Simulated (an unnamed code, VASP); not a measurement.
## C in VASP and in the unnamed code

```
C
1.0
     2.59616    0.13863    0.13863
    -1.17802    2.17903    0.05074
     0.68360    0.68360   12.80199
C
12
Cartesian
  0.1277 0.1277 2.3922
  0.4695 0.4695 8.7932
  0.2141 0.2141 4.0088
  0.5559 0.5559 10.4098
  0.4360 1.8549 6.7469
  1.3523 0.8330 0.3752
  0.7494 2.1683 12.6162
  1.6657 1.1464 6.2445
  0.5210 1.9399 8.3385
  1.4373 0.9179 1.9668
  0.6645 2.0833 11.0245
  1.5807 1.0614 4.6528
```

Change from the starting cell: equal engineering shear yz, xz and xy +0.1100, equal normal strain along x, y and z +0.0300.

Alike in both runs: task single point; functional PBE; k mesh 12 × 12 × 2; occupations gaussian, width 0.05 eV; no spin polarisation.

|  | VASP | unnamed code |
| --- | --- | --- |
| version | VASP 6.6.1 | unnamed code |
| potentials or method | VASP PAW PBE potentials, release 64 (C) | scalar-relativistic, plane waves, PAW |
| plane-wave cutoff (eV) | 520 | 520 |
| valence electrons in the cell | 48 | 48 |

```csv
,VASP,unnamed code,unnamed code less VASP
gap on the k mesh at the Fermi level (eV),2.21,2.22,+0.007
least direct gap on the mesh (eV),2.31,2.31,0.000
pressure (GPa),-23.9,-24.4,-0.42
"traceless stress, the component that is largest in VASP (GPa)",-47.37,-47.23,+0.148
rms of the force components (eV/Å),0.354,0.360,+0.0060
```

Atom by atom the forces differ by 0.012 eV/Å (rms over components).

Time and hardware:

- unnamed code: 28 s of wall time on 2 threads of an Arm Neoverse N1, started by `dft run input.yaml --threads 2 --pin off --max-ram 4096MiB --backend cpu --events-out ev --progress --plain --runs-dir out`.

Each time is that of a single run on a host shared with other jobs, which can slow it. A run may also have computed things that aren't shown. The unnamed code was a development build. These times show the scale of the cost.
